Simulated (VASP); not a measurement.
# InP in VASP: further runs, part 2 of 2

VASP 6.6.1. The steps go on from the part before.

## Step 5: Single point, PBE+D3(BJ)

The input, INCAR:

```
SYSTEM = InP
PREC = Accurate ; ENCUT = 400
EDIFF = 1E-6 ; ISMEAR = 0
SIGMA = 0.05 ; LREAL = .False.
LASPH = .True. ; NELM = 120
ALGO = Normal ; ISIF = 2
LWAVE = .False. ; LCHARG = .True.
LDIPOL = .True. ; IDIPOL = 3
DIPOL = 0.5 0.5 0.380 ; GGA = PE
IVDW = 12 ; LELF = .True.
LVHAR = .True. ; LVACPOTAV = .True.
NBANDS = 26 ; GGA_COMPAT = .False.
NELMDL = -8
```

The input, KPOINTS:

```
Automatic mesh
0
Gamma
  9 9 1
  0 0 0
```

The input, POSCAR:

```
InP
1.0
    4.2024829624      0.0000000000      0.0000000000
   -2.1012414812      3.6394570044      0.0000000000
    0.0000000000      0.0000000000     18.5080511422
In P
2 2
Direct
    0.3333333333      0.6666666667      0.2703702044
    0.8888888889      1.4444444444      0.5169669712
    0.6666666667      0.3333333333      0.2431374306
    1.2222222222      1.1111111111      0.4897341974
```

Potentials or basis: VASP PAW PBE potentials, release 64 (In_d, P).

Started as:

```sh
> cat potpaw_PBE.64/In_d/POTCAR potpaw_PBE.64/P/POTCAR > POTCAR
> mpirun -np 1 vasp_std > vasp.out
```

OUTCAR:

```text
SYSTEM = InP
   PREC = Accurate
   ENCUT = 400
   EDIFF = 1E-6
   ISMEAR = 0
   LREAL = .False.
   LASPH = .True.
   NELM = 120
   ISIF = 2
   GGA = PE
   IVDW = 12
   NELMDL = -8
 IVDW          = 12

 ion  position               nearest neighbor table
   1  0.333  0.667  0.270-   3 2.48   3 2.48   3 2.48
   2  0.889  0.444  0.517-   4 2.48   4 2.48   4 2.48
   3  0.667  0.333  0.243-   1 2.48   1 2.48   1 2.48
   4  0.222  0.111  0.490-   2 2.48   2 2.48   2 2.48

  LATTYP: Found a hexagonal cell.
 ALAT       =     4.2024829624
 C/A-ratio  =     4.4040752355

  Lattice vectors:

 A1 = (   4.2024829624,   0.0000000000,   0.0000000000)
 A2 = (  -2.1012414812,   3.6394570044,   0.0000000000)
 A3 = (   0.0000000000,   0.0000000000,  18.5080511422)

Analysis of symmetry for initial positions (statically):
=====================================================================
 Subroutine PRICEL returns:
 Original cell was already a primitive cell.

 Routine SETGRP: Setting up the symmetry group for a
 hexagonal supercell.

 Subroutine GETGRP returns: Found  2 space group operations
 (whereof  2 operations were pure point group operations)
 out of a pool of 24 trial point group operations.
[... 172 lines left out ...]
 fundamental gap:      0.3024929465
 Fermi energy:        -1.0428403038

 k-point     1 :       0.0000    0.0000    0.0000
  band No.  band energies     occupation
      1     -16.1571      2.00000
      2     -16.0189      2.00000
      3     -16.0181      2.00000
      4     -15.9196      2.00000
      5     -15.9183      2.00000
      6     -15.2642      2.00000
[... 685 lines left out ...]
     25       4.7697      0.00000
     26       5.1037      0.00000

 [... further k-points ...]

------------------------ aborting loop because EDIFF is reached ----------------------------------------

 Edisp (eV)   -0.67950

 E8    (eV) :    -0.3098

  FORCE on cell =-STRESS in cart. coord.  units (eV):
  Direction    XX          YY          ZZ          XY          YZ          ZX
  --------------------------------------------------------------------------------------
  -------------------------------------------------------------------------------------
  Total      -0.14733    -0.20916    -0.56955     0.05355    -0.05978    -0.10355
  in kB      -0.83385    -1.18381    -3.22357     0.30307    -0.33836    -0.58606
  external pressure =       -1.75 kB  Pullay stress =        0.00 kB

 VOLUME and BASIS-vectors are now :
 -----------------------------------------------------------------------------
  energy-cutoff  :      400.00
  volume of cell :      283.08
      direct lattice vectors                 reciprocal lattice vectors
     4.202482962  0.000000000  0.000000000     0.237954564  0.137383131  0.000000000
    -2.101241481  3.639457004  0.000000000     0.000000000  0.274766263  0.000000000
     0.000000000  0.000000000 18.508051142     0.000000000  0.000000000  0.054030540

 POSITION                                       TOTAL-FORCE (eV/Angst)
 -----------------------------------------------------------------------------------
     -0.00000      2.42630      5.00403        -0.005809     -0.003354      0.092499
      2.80166      1.61754      9.56805        -0.005849     -0.003377     -0.048848
      2.10124      1.21315      4.50000         0.027449      0.015848      0.028372
      0.70041      0.40438      9.06403        -0.015790     -0.009116     -0.072024
 -----------------------------------------------------------------------------------
    total drift:                               -0.000712     -0.000412      0.001346

  FREE ENERGIE OF THE ION-ELECTRON SYSTEM (eV)
  ---------------------------------------------------
  free  energy   TOTEN  =       -15.7863149091 eV

  energy  without entropy=      -15.7863148048  energy(sigma->0) =      -15.78631486

 vacuum level on the upper side and lower side of the slab         2.582         4.483
```

OSZICAR:

```text
N       E                     dE             d eps       ncg     rms          rms(c)
DAV:   1     0.252752026392E+03    0.25275E+03   -0.13366E+04  1404   0.967E+02
DAV:   2     0.922516062852E+01   -0.24353E+03   -0.23864E+03  1438   0.273E+02
DAV:   3    -0.154293906174E+02   -0.24655E+02   -0.24515E+02  1634   0.114E+02
[... 18 lines left out ...]
DAV:  22    -0.151067958924E+02   -0.24972E-04   -0.82170E-07  1254   0.448E-03    0.245E-03
DAV:  23    -0.151068155717E+02   -0.19679E-04   -0.92185E-07  1136   0.288E-03    0.353E-03
DAV:  24    -0.151068168245E+02   -0.12528E-05   -0.46875E-08  1232   0.148E-03    0.194E-03
DAV:  25    -0.151068184274E+02   -0.16030E-05   -0.16008E-07  1024   0.160E-03    0.808E-04
DAV:  26    -0.151068184276E+02   -0.21782E-09   -0.25830E-08  1208   0.997E-04
   1 F= -.15786315E+02 E0= -.15786315E+02  d E =-.104314E-06
```

stdout:

```text
POSCAR found type information on POSCAR InP
 POSCAR found :  2 types and       4 ions
 scaLAPACK will be used
 LDA part: xc-table for (Slater+PW92), standard interpolation
 POSCAR, INCAR and KPOINTS ok, starting setup
 FFT: planning ... GRIDC
 FFT: planning ... GRID_SOFT
 FFT: planning ... GRID
 WAVECAR not read
 entering main loop
 -----------------------------------------------------------------------------
|                                                                             |
|           W    W    AA    RRRRR   N    N  II  N    N   GGGG   !!!           |
|           W    W   A  A   R    R  NN   N  II  NN   N  G    G  !!!           |
|           W    W  A    A  R    R  N N  N  II  N N  N  G       !!!           |
|           W WW W  AAAAAA  RRRRR   N  N N  II  N  N N  G  GGG   !            |
|           WW  WW  A    A  R   R   N   NN  II  N   NN  G    G                |
|           W    W  A    A  R    R  N    N  II  N    N   GGGG   !!!           |
|                                                                             |
|     Did not find any points to average over, which means that no vacuum     |
|     field-free region was found. Please increase the size of  your cell     |
|     in the dimension of the dipole correction to obtain accurate            |
|     workfunction values.                                                    |
|                                                                             |
 -----------------------------------------------------------------------------
```

It took 3.1 min on 1 thread of Intel Xeon 6975P-C, shared host; peak memory 0.37 GiB.

What came out:

```
Free energy                : -15.7863 eV
Largest force              : 0.093 eV/Å
Band gap on the k mesh     : 0.30 eV, indirect (least direct gap 0.45 eV)
Dispersion energy per atom : -0.170 eV
```

Forces in eV/Å, atoms in the order of the input:
```
In  -0.006 -0.003  0.092
In  -0.006 -0.003 -0.049
P    0.027  0.016  0.028
P   -0.016 -0.009 -0.072
```

Levels at points of the mesh, in eV from the valence-band top:
```
           k point  band 14  band 15  band 16  band 17  band 18  band 19  band 20  band 21  band 22  band 23
(0.00, 0.00, 0.00)    -1.87    -1.05    -1.05    -0.15    -0.15     0.30     1.19     2.67     4.10     4.12
```

Caveat: spin-orbit coupling is left out, which moves the levels of the heavy elements.
